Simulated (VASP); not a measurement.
# HfS2 in VASP: further runs, part 2 of 2

VASP 6.6.1.

**3. Single point, PBE+D3(BJ)**

This run uses another cell than the first one.

Input file INCAR:

```
PREC = Accurate ; ENCUT = 400
EDIFF = 1E-6 ; ISMEAR = 0
SIGMA = 0.02 ; LREAL = False
LASPH = True ; NELM = 120
ALGO = Normal ; ISIF = 2
LWAVE = False ; LCHARG = False
LDIPOL = True ; IDIPOL = 3
DIPOL = 0.5 0.5 0.500 ; GGA = PE
IVDW = 12 ; NBANDS = 18
GGA_COMPAT = False ; NELMDL = -8
```

Input file KPOINTS:

```
regular mesh
0
Gamma
  9 9 1
```

Input file POSCAR:

```
HfS2
1.0
    3.4740000000      0.0000000000      0.0000000000
   -1.7370000000      3.0085722528      0.0000000000
    0.0000000000      0.0000000000     31.8247012176
S Hf
2 1
Direct
    0.6666666667      0.3333333333      0.4566531673
    0.3333333333      0.6666666667      0.5433468327
    0.0000000000      0.0000000000      0.5000000000
```

Potentials or basis: VASP PAW PBE potentials, release 64 (S, Hf_pv).

The run is started by

```sh
cat potpaw_PBE.64/S/POTCAR potpaw_PBE.64/Hf_pv/POTCAR > POTCAR
mpirun -np 1 vasp_std > vasp.out
```

OUTCAR:

```text
PREC = Accurate
   ENCUT = 400
   EDIFF = 1E-6
   ISMEAR = 0
   LREAL = False
   LASPH = True
   NELM = 120
   ISIF = 2
   GGA = PE
   IVDW = 12
   NELMDL = -8
 IVDW          = 12

 ion  position               nearest neighbor table
   1  0.667  0.333  0.457-   3 2.43   3 2.43   3 2.43
   2  0.333  0.667  0.543-   3 2.43   3 2.43   3 2.43
   3  0.000  0.000  0.500-   1 2.43   2 2.43   1 2.43   2 2.43   1 2.43   2 2.43

  LATTYP: Found a hexagonal cell.
 ALAT       =     3.4740000000
 C/A-ratio  =     9.1608236090

  Lattice vectors:

 A1 = (   3.4740000000,   0.0000000000,   0.0000000000)
 A2 = (  -1.7370000000,   3.0085722528,   0.0000000000)
 A3 = (   0.0000000000,   0.0000000000,  31.8247012176)

Analysis of symmetry for initial positions (statically):
=====================================================================
 Subroutine PRICEL returns:
 Original cell was already a primitive cell.

 Routine SETGRP: Setting up the symmetry group for a
 hexagonal supercell.

 Subroutine GETGRP returns: Found 12 space group operations
 (whereof 12 operations were pure point group operations)
 out of a pool of 24 trial point group operations.

The static configuration has the point symmetry D_3d.

Analysis of symmetry for dynamics (positions and initial velocities):
=====================================================================
 Subroutine PRICEL returns:
 Original cell was already a primitive cell.

 Routine SETGRP: Setting up the symmetry group for a
 hexagonal supercell.

 Subroutine GETGRP returns: Found 12 space group operations
 (whereof 12 operations were pure point group operations)
 out of a pool of 24 trial point group operations.

The dynamic configuration has the point symmetry D_3d.

 Subroutine INISYM returns: Found 12 space group operations
 (whereof 12 operations are pure point group operations),
 and found     1 'primitive' translations

----------------------------------------------------------------------------------------

                                     Primitive cell

  volume of cell :     332.6248

  direct lattice vectors                    reciprocal lattice vectors
     3.474000000  0.000000000  0.000000000     0.287852619  0.166191787  0.000000000
    -1.737000000  3.008572253  0.000000000     0.000000000  0.332383575  0.000000000
     0.000000000  0.000000000 31.824701218     0.000000000  0.000000000  0.031422133

  length of vectors
     3.474000000  3.474000000 31.824701218     0.332383575  0.332383575  0.031422133

  position of ions in fractional coordinates (direct lattice)
     0.666666667  0.333333333  0.456653167
     0.333333333  0.666666667  0.543346833
     0.000000000  0.000000000  0.500000000

  ion indices of the primitive-cell ions
   primitive index   ion index
                 1           1
                 2           2
                 3           3

----------------------------------------------------------------------------------------

 KPOINTS: regular mesh

Automatic generation of k-mesh.
 Grid dimensions read from file:
 generate k-points for:    9    9    1

 Generating k-lattice:

[... 27 lines left out ...]
  0.222222  0.222222  0.000000      6.000000
  0.333333  0.222222  0.000000     12.000000
  0.333333  0.333333  0.000000      2.000000
   k-points           NKPTS =     12   k-points in BZ     NKDIM =     12   number of bands    NBANDS=     18
   number of dos      NEDOS =    301   number of ions     NIONS =      3
   total plane-waves  NPLWV = 120960
   dimension x,y,z NGX =    24 NGY =   24 NGZ =  210
   dimension x,y,z NGXF=    48 NGYF=   48 NGZF=  420
   ions per type =               2   1
   NGX,Y,Z   is equivalent  to a cutoff of  11.49, 11.49, 10.97 a.u.
   NGXF,Y,Z  is equivalent  to a cutoff of  22.97, 22.97, 21.94 a.u.
 SYSTEM =  unknown system
   PREC   = accura    normal or accurate (medium, high low for compatibility)
   ISTART =      0    job   : 0-new  1-cont  2-samecut
   ICHARG =      2    charge: 1-file 2-atom 10-const
   ISPIN  =      1    spin polarized calculation?
   LNONCOLLINEAR =      F non collinear calculations
   LSORBIT =      F    spin-orbit coupling
   LASPH  =      T    aspherical Exc in radial PAW
   ENCUT  =  400.0 eV  29.40 Ry    5.42 a.u.   5.67  5.67 51.90*2*pi/ulx,y,z
   NELM   =    120;   NELMIN=  2; NELMDL= -8     # of ELM steps
   EDIFF  = 0.1E-05   stopping-criterion for ELM
   LREAL  =      F    real-space projection
   EDIFFG = 0.1E-04   stopping-criterion for IOM
   NSW    =      0    number of steps for IOM
   IBRION =     -1    ionic relax: 0-MD 1-quasi-New 2-CG
   NFREE  =      0    steps in history (QN), initial steepest desc. (CG)
   ISIF   =      2    stress and relaxation
   ISYM   =      2    0-nonsym 1-usesym 2-fastsym
   POTIM  = 0.5000    time-step for ionic-motion
   TEBEG  =    0.0;   TEEND  =   0.0 temperature during run
   PSTRESS=    0.0 pullay stress
   NELECT =      22.0000    total number of electrons
   NUPDOWN=      -1.0000    fix difference up-down
   EMIN   =  10.00;   EMAX   =-10.00  energy-range for DOS
   EFERMI =   0.00;   METHOD = LEGACY
   ISMEAR =     0;   SIGMA  =   0.02  broadening in eV -4-tet -1-fermi 0-gaus
   EFERMI_NEDOS =   21; number of points for ismear=-14 and -15
   IALGO  =     38    algorithm
   IMIX   =      4    mixing-type and parameters
     AMIX     =   0.40;   BMIX     =  1.00
     AMIX_MAG =   1.60;   BMIX_MAG =  1.00
  volume/ion in A,a.u.               =     110.87       748.22
  Fermi-wavevector in a.u.,A,eV,Ry     =   0.662060  1.251112  5.963757  0.438324
  Thomas-Fermi vector in A             =   1.735013
   LORBIT       =      0    0 simple, 1 ext, 2 COOP (PROOUT), +10 PAW based schemes
   GGA     = PE    functional components
   LHFCALC =     F    Hartree Fock is set to
   AEXX    =    0.0000 exact exchange contribution
   IVDW    =    12    specifies the selected vdW correction
   LEPSILON=     F    determine dielectric tensor
   LRPA    =     F    only Hartree local field effects (RPA)
 non-spin polarized calculation
 Gauss-broadening in eV      SIGMA  =   0.02
  energy-cutoff  :      400.00
  volume of cell :      332.62
 maximum number of plane-waves:      6077
 NGX is ok and might be reduce to    24

 dipolmoment           0.000000      0.000000      0.000000 electrons x Angstroem

 number of electron      22.0000000 magnetization

 dipolmoment           0.000000      0.000000     -0.000000 electrons x Angstroem

 Free energy of the ion-electron system (eV)
  ---------------------------------------------------
  ext. energy  EPLUGINS =         0.00000000
  ---------------------------------------------------
  free energy    TOTEN  =       -22.47121164 eV

  energy without entropy =      -22.47121164  energy(sigma->0) =      -22.47121164

 E-fermi :  -4.0760     XC(G=0):  -2.1590

 val. band max:       -4.2107920508   @ k =   0.0000   0.0000   0.0000
 cond. band min:      -3.0854465357   @ k =   0.4444  -0.0000   0.0000
 fundamental gap:      1.1253455152
 Fermi energy:        -4.0760179325

 k-point     1 :       0.0000    0.0000    0.0000
  band No.  band energies     occupation
      1     -34.5513      2.00000
      2     -34.3713      2.00000
      3     -34.3713      2.00000
      4     -17.8148      2.00000
      5     -15.9803      2.00000
      6      -8.9217      2.00000
[... 229 lines left out ...]
      5     -15.9532      2.00000
      6      -8.4189      2.00000
[... 10 lines left out ...]
     17       4.3878      0.00000
     18       4.9562      0.00000

------------------------ aborting loop because EDIFF is reached ----------------------------------------

 vacuum level on the upper side and lower side of the slab       (xc-potential included)        -0.006        -0.006

 Edisp (eV)   -0.76086

 E8    (eV) :    -0.3496

  FORCE on cell =-STRESS in cart. coord.  units (eV):
  Direction    XX          YY          ZZ          XY          YZ          ZX
  --------------------------------------------------------------------------------------
  -------------------------------------------------------------------------------------
  Total       6.26413     6.26413     5.48490    -0.00000     0.00000    -0.00000
  in kB      30.17288    30.17288    26.41949    -0.00000     0.00000    -0.00000
  external pressure =       28.92 kB  Pullay stress =        0.00 kB

 VOLUME and BASIS-vectors are now :
 -----------------------------------------------------------------------------
  energy-cutoff  :      400.00
  volume of cell :      332.62
      direct lattice vectors                 reciprocal lattice vectors
     3.474000000  0.000000000  0.000000000     0.287852619  0.166191787  0.000000000
    -1.737000000  3.008572253  0.000000000     0.000000000  0.332383575  0.000000000
     0.000000000  0.000000000 31.824701218     0.000000000  0.000000000  0.031422133

 POSITION                                       TOTAL-FORCE (eV/Angst)
 -----------------------------------------------------------------------------------
      1.73700      1.00286     14.53285        -0.000000     -0.000000     -1.998650
     -0.00000      2.00571     17.29185         0.000000      0.000000      1.998650
      0.00000      0.00000     15.91235         0.000000     -0.000000      0.000000
 -----------------------------------------------------------------------------------
    total drift:                               -0.000000      0.000000     -0.000000

  FREE ENERGIE OF THE ION-ELECTRON SYSTEM (eV)
  ---------------------------------------------------
  free  energy   TOTEN  =       -23.2320727109 eV

  energy  without entropy=      -23.2320727109  energy(sigma->0) =      -23.23207271

 vacuum level on the upper side and lower side of the slab         1.851         1.851
```

It took 60 s on 1 thread of Intel Xeon 8481C, shared host; peak memory 0.33 GiB.

What came out:

```yaml
Free_energy: -23.2321 eV
Largest_force: 1.999 eV/Å
Band_gap_on_the_k_mesh: 1.13 eV (least direct gap 1.99 eV)
Dispersion_energy_per_atom: -0.254 eV
```

Forces in eV/Å, atoms in the order of the input:
```
S    0.000  0.000 -1.999
S    0.000  0.000  1.999
Hf   0.000  0.000  0.000
```

Caveat: spin-orbit coupling is left out, which moves the levels of the heavy elements.

**4. Single point, PBE+D3(BJ)**

This run uses another cell than the first one.

Input file INCAR:

```
SYSTEM = HfS2
  PREC = Accurate
  ENCUT = 400
  EDIFF = 1E-6
  ISMEAR = 0
  SIGMA = 0.02
  LREAL = .False.
  LASPH = .True.
  NELM = 120
  ALGO = Normal
  ISIF = 2
  LWAVE = .False.
  LCHARG = .False.
  LDIPOL = .True.
  IDIPOL = 3
  DIPOL = 0.5 0.5 0.500
  GGA = PE
  IVDW = 12
  NBANDS = 18
  GGA_COMPAT = .False.
  NELMDL = -8
```

Input file KPOINTS:

```
Automatic mesh
0
Gamma
  9 9 1
  0 0 0
```

Input file POSCAR:

```
HfS2
1.0
    3.4740000000      0.0000000000      0.0000000000
   -1.7370000000      3.0085722528      0.0000000000
    0.0000000000      0.0000000000     31.8247012176
S Hf
2 1
Direct
    0.6666666667      0.3333333333      0.4506986730
    0.3333333333      0.6666666667      0.5493013270
    0.0000000000      0.0000000000      0.5000000000
```

The run is started by

```sh
cat potpaw_PBE.64/S/POTCAR potpaw_PBE.64/Hf_pv/POTCAR > POTCAR
mpirun -np 1 vasp_std > vasp.out
```

It took 76 s on 1 thread of Intel Xeon 8481C, shared host; peak memory 0.33 GiB.

It converged, with:

- Free energy: -23.4517 eV
- Largest force: 0.744 eV/Å
- Band gap on the k mesh: 0.53 eV (least direct gap 1.57 eV)
- Dispersion energy per atom: -0.244 eV

Forces in eV/Å, atoms in the order of the input:
```
S    0.000  0.000  0.744
S    0.000  0.000 -0.744
Hf   0.000  0.000  0.000
```

Levels at points of the mesh, in eV from the valence-band top:
| k point | band 8 | band 9 | band 10 | band 11 | band 12 | band 13 | band 14 | band 15 |
| --- | --- | --- | --- | --- | --- | --- | --- | --- |
| (0.00, 0.00, 0.00) | -2.41 | -1.59 | 0.00 | 0.00 | 1.95 | 1.95 | 2.01 | 5.10 |

Caveat: semilocal functionals underestimate gaps, and a narrow one can read as zero; spin-orbit coupling is left out, which moves the levels of the heavy elements.

**5. Summary**

```tsv
cell	gap on the mesh (eV)	largest force (eV/Å)
a = 3.618, b = 3.618, c = 31.825 Å, angles 90.0, 90.0, 120.0°, 3 atoms, atomic positions A	1.14	0.51
a = 3.474, b = 3.474, c = 31.825 Å, angles 90.0, 90.0, 120.0°, 3 atoms, atomic positions B	1.13	2.00
a = 3.474, b = 3.474, c = 31.825 Å, angles 90.0, 90.0, 120.0°, 3 atoms, atomic positions C	0.53	0.74
```

Alike in all rows: task single point; level PBE+D3(BJ); potentials or basis VASP PAW PBE potentials, release 64 (S, Hf_pv); no spin polarisation; k mesh 9 × 9 × 1; cutoff (eV) 400; smearing gaussian 0.02 eV.

Caveats: spin-orbit coupling is left out, which moves the levels of the heavy elements; semilocal functionals underestimate gaps, and a narrow one can read as zero (at least some runs).

Absolute energies hang on the potentials; compare differences alone.
